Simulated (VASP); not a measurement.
# Mg7ZnO8 (P1) in VASP: single point with PBEsol

Aim: the single point of Mg7ZnO8 with PBEsol.

Everything below comes from runs of VASP 6.6.1. Logs are shortened: lines on timing, memory, paths and dates and some standing lists are left out, and cuts for length are marked.

## Step 1: The cell of the first run

The typed cell holds 64 atoms: a = 8.442 Å, b = 8.442 Å, c = 8.442 Å, α = 90.00°, β = 90.00°, γ = 90.00°.

## Step 2: Single point, PBEsol

File INCAR:

```
ALGO = Normal
EDIFF = 1E-6
ENCUT = 700
GGA = PS
GGA_COMPAT = F
ISIF = 2
ISMEAR = -1
ISYM = -1
LASPH = T
LCHARG = T
LELF = T
LREAL = Auto
LVHAR = T
LWAVE = F
NBANDS = 186
NELM = 120
PREC = Accurate
SIGMA = 0.05
```

File KPOINTS:

```
explicit points
1
Reciprocal
  0.25000000   0.25000000   0.25000000 1
```

File POSCAR:

```
Mg7ZnO8
1.0
    8.4415804388      0.0000000000      0.0000000000
    0.0000000000      8.4415804388      0.0000000000
    0.0000000000      0.0000000000      8.4415804388
O Mg Zn
32 28 4
Direct
    0.2501300000      0.0002440000      0.9992340000
    0.2501840000      0.0002160000      0.4999580000
    0.2501480000      0.5007650000      0.9992550000
    0.2501830000      0.5008120000      0.4999220000
    0.7496790000      0.0001000000      0.9965260000
    0.7497280000      0.9979000000      0.5023660000
    0.7496390000      0.5007210000      0.9965210000
    0.7498850000      0.5034040000      0.5025330000
    0.9995710000      0.2505320000      0.0002100000
    0.0022250000      0.2506380000      0.4994570000
    0.9995740000      0.7505310000      0.0000830000
    0.9996080000      0.7505910000      0.4991050000
    0.5002960000      0.2504870000      0.0001690000
    0.4977090000      0.2504180000      0.4991960000
    0.5003920000      0.7505350000      0.0026370000
    0.5002360000      0.7504200000      0.4964560000
    0.0025150000      0.0008650000      0.2498720000
    0.9998820000      0.0008290000      0.7494310000
    0.0024940000      0.5004340000      0.2498510000
    0.9998780000      0.5002750000      0.7494680000
    0.4973760000      0.0006320000      0.2496720000
    0.5001090000      0.0033510000      0.7494380000
    0.4974080000      0.5001080000      0.2496670000
    0.4999440000      0.4976550000      0.7492790000
    0.2498820000      0.2505080000      0.2495960000
    0.2498760000      0.2504980000      0.7498140000
    0.2498450000      0.7505080000      0.2495170000
    0.2473700000      0.7504480000      0.7495610000
    0.7499200000      0.2504530000      0.2476590000
    0.7501310000      0.2506180000      0.7525040000
    0.7500810000      0.7504930000      0.2494080000
    0.7525160000      0.7506240000      0.7497260000
    0.9996780000      0.0005370000      0.9997950000
    0.9993990000      0.0007270000      0.4993830000
    0.9996720000      0.5005230000      0.9997980000
    0.9994000000      0.5004190000      0.4994010000
    0.5002090000      0.0003490000      0.9996260000
    0.5004870000      0.0005310000      0.4994410000
    0.5001910000      0.5005910000      0.9996240000
    0.5004880000      0.5004710000      0.4994510000
    0.2500140000      0.2505070000      0.9998300000
    0.2500160000      0.2505230000      0.4995910000
    0.2501620000      0.7505030000      0.9995210000
    0.2501620000      0.7505040000      0.4996330000
    0.7498530000      0.2505170000      0.0000780000
    0.7497380000      0.7505200000      0.9995990000
    0.7497850000      0.7505500000      0.4993710000
    0.2500070000      0.0005630000      0.2496970000
    0.2501520000      0.0003940000      0.7494910000
    0.2500070000      0.5004540000      0.2496980000
    0.2501440000      0.5006370000      0.7494740000
    0.7497700000      0.0004880000      0.7494540000
    0.7497750000      0.5005800000      0.7494470000
    0.9991540000      0.2505440000      0.2500690000
    0.9997610000      0.2505610000      0.7495860000
    0.9996610000      0.7505390000      0.2496810000
    0.9998010000      0.7505430000      0.7494970000
    0.5007230000      0.2504670000      0.2499790000
    0.5001610000      0.2505040000      0.7495450000
    0.5002520000      0.7504870000      0.2496000000
    0.7498780000      0.2505480000      0.5005250000
    0.7498460000      0.0002420000      0.2492790000
    0.7498510000      0.5007720000      0.2493190000
    0.5001780000      0.7505020000      0.7494300000
```

Potentials or basis: VASP PAW PBE potentials, release 64 (O, Mg, Zn).

Started as:

```
$ cat potpaw_PBE.64/O/POTCAR potpaw_PBE.64/Mg/POTCAR potpaw_PBE.64/Zn/POTCAR > POTCAR
$ mpirun -np 1 vasp_std > vasp.out
```

OUTCAR:

```text
EDIFF = 1E-6
   ENCUT = 700
   GGA = PS
   ISIF = 2
   ISMEAR = -1
   ISYM = -1
   LASPH = T
   LREAL = Auto
   NELM = 120
   PREC = Accurate

 ion  position               nearest neighbor table
   1  0.250  0.000  0.999-  43 2.11  49 2.11  37 2.11  41 2.11  33 2.11  48 2.11
   2  0.250  0.000  0.500-  49 2.11  44 2.11  48 2.11  38 2.11  42 2.11  34 2.12
   3  0.250  0.501  0.999-  43 2.11  51 2.11  39 2.11  41 2.11  50 2.11  35 2.11
   4  0.250  0.501  0.500-  51 2.11  44 2.11  50 2.11  42 2.11  40 2.11  36 2.12
   5  0.750  0.000  0.997-  52 2.09  37 2.11  46 2.11  33 2.11  45 2.11  62 2.13
   6  0.750  0.998  0.502-  52 2.09  47 2.09  38 2.10  34 2.11  61 2.13  62 2.14
[... 67 lines left out ...]
                            64 2.98  36 2.98  59 2.98  39 2.98  57 2.98  55 2.98  47 2.98  46 2.99
  54  0.999  0.251  0.250-  29 2.10  10 2.11  17 2.11   9 2.11  19 2.11  25 2.12  34 2.98  36 2.98
                            45 2.98  63 2.98  62 2.98  61 2.98  35 2.99  33 2.99  42 2.99  50 2.99
  55  1.000  0.251  0.750-  30 2.11  20 2.11  18 2.11  26 2.11  10 2.11   9 2.12  61 2.98  53 2.98
                            34 2.98  36 2.98  52 2.98  35 2.99  33 2.99  42 2.99  45 2.99  51 2.99
  56  1.000  0.751  0.250-  12 2.11  31 2.11  11 2.11  19 2.11  27 2.11  17 2.11  62 2.98  47 2.98
                            63 2.98  36 2.98  33 2.98  34 2.98  35 2.98  46 2.98  48 2.99  50 2.99
  57  1.000  0.751  0.749-  32 2.09  28 2.09  20 2.11  18 2.11  12 2.11  11 2.12  52 2.98  53 2.98
                            47 2.99  46 2.99  49 2.99  36 2.99  44 2.99  51 2.99  33 2.99  34 2.99
  58  0.501  0.250  0.250-  29 2.10  14 2.10  23 2.11  13 2.11  21 2.11  25 2.12  45 2.98  62 2.98
                            38 2.98  63 2.98  40 2.98  61 2.98  42 2.99  37 2.99  39 2.99  48 2.99
  59  0.500  0.251  0.750-  24 2.09  22 2.09  30 2.11  26 2.11  14 2.11  13 2.12  61 2.98  52 2.98
                            53 2.98  40 2.98  38 2.99  42 2.99  49 2.99  51 2.99  39 2.99  45 2.99
  60  0.500  0.750  0.250-  16 2.08  15 2.08  31 2.11  21 2.11  23 2.11  27 2.11  47 2.98  63 2.98
                            62 2.98  46 2.98  37 2.98  40 2.98  39 2.98  38 2.98  44 2.99  43 2.99
  61  0.750  0.251  0.501-  30 2.13  14 2.13  10 2.13   6 2.13   8 2.13  29 2.13  59 2.98  55 2.98
                            53 2.98  52 2.98  40 2.98  34 2.98  36 2.98  38 2.98  58 2.98  54 2.98
  62  0.750  0.000  0.249-  31 2.11  29 2.11  21 2.13  17 2.13   5 2.13   6 2.14  37 2.98  33 2.98
                            60 2.98  58 2.98  46 2.98  45 2.98  56 2.98  38 2.98  54 2.98  34 2.98
  63  0.750  0.501  0.249-  31 2.11  29 2.11  23 2.13  19 2.13   7 2.13   8 2.14  60 2.98  35 2.98
                            39 2.98  58 2.98  46 2.98  40 2.98  45 2.98  54 2.98  56 2.98  36 2.98
  64  0.500  0.751  0.749-  32 2.13  28 2.13  24 2.13  22 2.13  16 2.14  15 2.14  53 2.98  52 2.98
                            47 2.98  46 2.98  44 2.98  51 2.98  49 2.98  40 2.98  38 2.98  37 2.98

IMPORTANT INFORMATION: All symmetrisations will be switched off!
NOSYMM: (Re-)initialisation of all symmetry stuff for point group C_1.

----------------------------------------------------------------------------------------

                                     Primitive cell

  volume of cell :     601.5494

  direct lattice vectors                    reciprocal lattice vectors
     8.441580439  0.000000000  0.000000000     0.118461230  0.000000000  0.000000000
     0.000000000  8.441580439  0.000000000     0.000000000  0.118461230  0.000000000
     0.000000000  0.000000000  8.441580439     0.000000000  0.000000000  0.118461230

  length of vectors
     8.441580439  8.441580439  8.441580439     0.118461230  0.118461230  0.118461230

  position of ions in fractional coordinates (direct lattice)
     0.250130000  0.000244000  0.999234000
     0.250184000  0.000216000  0.499958000
     0.250148000  0.500765000  0.999255000
     0.250183000  0.500812000  0.499922000
     0.749679000  0.000100000  0.996526000
     0.749728000  0.997900000  0.502366000
[... 56 lines left out ...]
     0.749851000  0.500772000  0.249319000
     0.500178000  0.750502000  0.749430000

  ion indices of the primitive-cell ions
   primitive index   ion index
                 1           1
                 2           2
                 3           3
                 4           4
                 5           5
                 6           6
[... 56 lines left out ...]
                63          63
                64          64

----------------------------------------------------------------------------------------

 KPOINTS: explicit points

Read explicit list of k-points.

 Found      1 k-points:

 Following reciprocal coordinates:
            Coordinates               Weight
  0.250000  0.250000  0.250000      1.000000
   k-points           NKPTS =      1   k-points in BZ     NKDIM =      1   number of bands    NBANDS=    186
   number of dos      NEDOS =    301   number of ions     NIONS =     64
   total plane-waves  NPLWV = 512000
   dimension x,y,z NGX =    80 NGY =   80 NGZ =   80
   dimension x,y,z NGXF=   160 NGYF=  160 NGZF=  160
   ions per type =              32  28   4
   NGX,Y,Z   is equivalent  to a cutoff of  15.75, 15.75, 15.75 a.u.
   NGXF,Y,Z  is equivalent  to a cutoff of  31.51, 31.51, 31.51 a.u.
 SYSTEM =  unknown system
   PREC   = accura    normal or accurate (medium, high low for compatibility)
   ISTART =      0    job   : 0-new  1-cont  2-samecut
   ICHARG =      2    charge: 1-file 2-atom 10-const
   ISPIN  =      1    spin polarized calculation?
   LNONCOLLINEAR =      F non collinear calculations
   LSORBIT =      F    spin-orbit coupling
   LASPH  =      T    aspherical Exc in radial PAW
   ENCUT  =  700.0 eV  51.45 Ry    7.17 a.u.  18.21 18.21 18.21*2*pi/ulx,y,z
   NELM   =    120;   NELMIN=  2; NELMDL= -5     # of ELM steps
   EDIFF  = 0.1E-05   stopping-criterion for ELM
   LREAL  =      T    real-space projection
   EDIFFG = 0.1E-04   stopping-criterion for IOM
   NSW    =      0    number of steps for IOM
   IBRION =     -1    ionic relax: 0-MD 1-quasi-New 2-CG
   NFREE  =      0    steps in history (QN), initial steepest desc. (CG)
   ISIF   =      2    stress and relaxation
   ISYM   =     -1    0-nonsym 1-usesym 2-fastsym
   POTIM  = 0.5000    time-step for ionic-motion
   TEBEG  =    0.0;   TEEND  =   0.0 temperature during run
   PSTRESS=    0.0 pullay stress
   NELECT =     296.0000    total number of electrons
   NUPDOWN=      -1.0000    fix difference up-down
   EMIN   =  10.00;   EMAX   =-10.00  energy-range for DOS
   EFERMI =   0.00;   METHOD = LEGACY
   ISMEAR =    -1;   SIGMA  =   0.05  broadening in eV -4-tet -1-fermi 0-gaus
   EFERMI_NEDOS =   21; number of points for ismear=-14 and -15
   IALGO  =     38    algorithm
   IMIX   =      4    mixing-type and parameters
     AMIX     =   0.40;   BMIX     =  1.00
     AMIX_MAG =   1.60;   BMIX_MAG =  1.00
  volume/ion in A,a.u.               =       9.40        63.43
  Fermi-wavevector in a.u.,A,eV,Ry     =   1.292454  2.442383 22.727667  1.670436
  Thomas-Fermi vector in A             =   2.424161
   LORBIT       =      0    0 simple, 1 ext, 2 COOP (PROOUT), +10 PAW based schemes
   GGA     = PS    functional components
   LHFCALC =     F    Hartree Fock is set to
   AEXX    =    0.0000 exact exchange contribution
   IVDW    =     0    specifies the selected vdW correction
   LEPSILON=     F    determine dielectric tensor
   LRPA    =     F    only Hartree local field effects (RPA)
 non-spin polarized calculation
  energy-cutoff  :      700.00
  volume of cell :      601.55
 maximum number of plane-waves:     25287
 NGX is ok and might be reduce to    72

 number of electron     295.9999972 magnetization

 Free energy of the ion-electron system (eV)
  ---------------------------------------------------
  ext. energy  EPLUGINS =         0.00000000
  ---------------------------------------------------
  free energy    TOTEN  =      -388.65108867 eV

  energy without entropy =     -388.65108867  energy(sigma->0) =     -388.65108867

 E-fermi :   4.4894     XC(G=0): -11.4677

 val. band max:        3.2140693881   @ k =   0.2500   0.2500   0.2500
 cond. band min:       7.8034881560   @ k =   0.2500   0.2500   0.2500
 fundamental gap:      4.5894187679
 Fermi energy:         4.4894395654

 k-point     1 :       0.2500    0.2500    0.2500
  band No.  band energies     occupation
      1     -14.2328      2.00000
      2     -13.8661      2.00000
      3     -13.8244      2.00000
      4     -13.7969      2.00000
      5     -13.5406      2.00000
      6     -13.4909      2.00000
[... 152 lines left out ...]
    159      11.0667      0.00000
    160      11.1422      0.00000
 [bands above 160 left out]

------------------------ aborting loop because EDIFF is reached ----------------------------------------

  FORCE on cell =-STRESS in cart. coord.  units (eV):
  Direction    XX          YY          ZZ          XY          YZ          ZX
  --------------------------------------------------------------------------------------
  -------------------------------------------------------------------------------------
  Total       -2.1431380     -1.9650818     -1.8819226     -0.7143417     -0.7227283     -0.7063275
  in kB       -5.7080719     -5.2338339     -5.0123461     -1.9025903     -1.9249273     -1.8812452
  external PRESSURE =      -5.3180840 kB  Pullay stress =       0.0000000 kB

 VOLUME and BASIS-vectors are now :
 -----------------------------------------------------------------------------
  energy-cutoff  :      700.00
  volume of cell :      601.55
      direct lattice vectors                 reciprocal lattice vectors
     8.441580439  0.000000000  0.000000000     0.118461230  0.000000000  0.000000000
     0.000000000  8.441580439  0.000000000     0.000000000  0.118461230  0.000000000
     0.000000000  0.000000000  8.441580439     0.000000000  0.000000000  0.118461230

 POSITION                                       TOTAL-FORCE (eV/Angst)
 -----------------------------------------------------------------------------------
      2.11149      0.00206      8.43511         0.000904     -0.000132     -0.003841
      2.11195      0.00182      4.22044        -0.001392     -0.002636      0.001490
      2.11164      4.22725      8.43529         0.000975      0.002661     -0.003087
      2.11194      4.22764      4.22013         0.001697      0.003558      0.001000
      6.32848      0.00084      8.41225         0.000201     -0.001032     -0.046859
      6.32889      8.42385      4.24076        -0.002045     -0.045858      0.045827
[... 56 lines left out ...]
      6.32993      4.22731      2.10465         0.001198     -0.004085      0.003281
      4.22229      6.33542      6.32637        -0.002162     -0.005652      0.006923
 -----------------------------------------------------------------------------------
    total drift:                               -0.002951      0.025680     -0.023017

  FREE ENERGIE OF THE ION-ELECTRON SYSTEM (eV)
  ---------------------------------------------------
  free  energy   TOTEN  =      -388.6510886730 eV

  energy  without entropy=     -388.6510886730  energy(sigma->0) =     -388.65108867
```

Wall time 11 min (1 thread of Intel Xeon 6975P-C (Granite Rapids), shared host); peak memory 1 GiB.

What came out:

| Item | Value |
| --- | --- |
| Free energy | -388.6511 eV |
| Pressure | -0.5 GPa |
| Largest force | 0.065 eV/Å |
| Band gap on the k mesh | 4.59 eV |

Forces on the atoms (eV/Å):
```
O    0.001  0.000 -0.004
O   -0.001 -0.003  0.001
O    0.001  0.003 -0.003
O    0.002  0.004  0.001
O    0.000 -0.001 -0.047
O   -0.002 -0.046  0.046
O    0.000  0.000 -0.047
O    0.000  0.046  0.046
O   -0.002  0.002  0.003
O    0.045  0.001 -0.002
O   -0.002  0.001  0.001
O   -0.001  0.003 -0.003
O    0.001  0.001  0.002
O   -0.046  0.000 -0.002
O    0.001  0.000  0.045
O   -0.001 -0.001 -0.047
O    0.046  0.001  0.000
O    0.000  0.003 -0.003
O    0.046  0.000  0.001
O    0.000  0.000 -0.001
O   -0.046  0.000  0.000
O    0.000  0.047  0.002
O   -0.046 -0.001  0.000
O   -0.001 -0.046 -0.001
O    0.000  0.001 -0.001
O    0.000  0.000  0.001
O   -0.001  0.002 -0.002
O   -0.045  0.000  0.000
O    0.000  0.000 -0.046
O    0.001  0.001  0.046
O    0.001  0.002 -0.002
O    0.046  0.000  0.001
Mg   0.000  0.000  0.000
Mg   0.001 -0.001  0.001
Mg   0.000  0.000 -0.001
Mg   0.001  0.001  0.001
Mg   0.000  0.001  0.000
Mg  -0.001  0.000  0.000
Mg   0.000 -0.001  0.000
Mg  -0.001  0.000  0.000
Mg   0.000  0.000  0.000
Mg   0.000  0.000  0.000
Mg  -0.001  0.000  0.001
Mg   0.000  0.000 -0.001
Mg   0.000  0.001 -0.001
Mg   0.000  0.000  0.000
Mg   0.001  0.000  0.000
Mg   0.000  0.000  0.000
Mg  -0.001  0.001  0.000
Mg   0.000  0.001  0.000
Mg   0.000 -0.001  0.000
Mg   0.001  0.000  0.001
Mg   0.001  0.000  0.001
Mg   0.002 -0.001  0.000
Mg   0.000  0.000  0.001
Mg   0.001  0.000  0.000
Mg   0.000  0.000  0.000
Mg  -0.001  0.000  0.000
Mg   0.000  0.000  0.001
Mg  -0.001  0.000  0.000
Zn   0.002 -0.006 -0.002
Zn   0.003 -0.005  0.005
Zn   0.001 -0.004  0.003
Zn  -0.002 -0.006  0.007
```

Stress tensor (GPa, compression positive):
```
-0.57 -0.19 -0.19
-0.19 -0.52 -0.19
-0.19 -0.19 -0.50
```

Levels at points of the mesh, in eV from the valence-band top:
| k point | band 145 | band 146 | band 147 | band 148 | band 149 | band 150 | band 151 | band 152 |
| --- | --- | --- | --- | --- | --- | --- | --- | --- |
| (0.25, 0.25, 0.25) | -0.32 | -0.29 | -0.21 | 0.00 | 4.59 | 5.78 | 6.14 | 6.43 |

Caveat: the PAW data sets were made with another functional, which shifts forces and pressure a little; a shifted mesh leaves out Γ, where band edges can lie. A k mesh can miss the band edges.
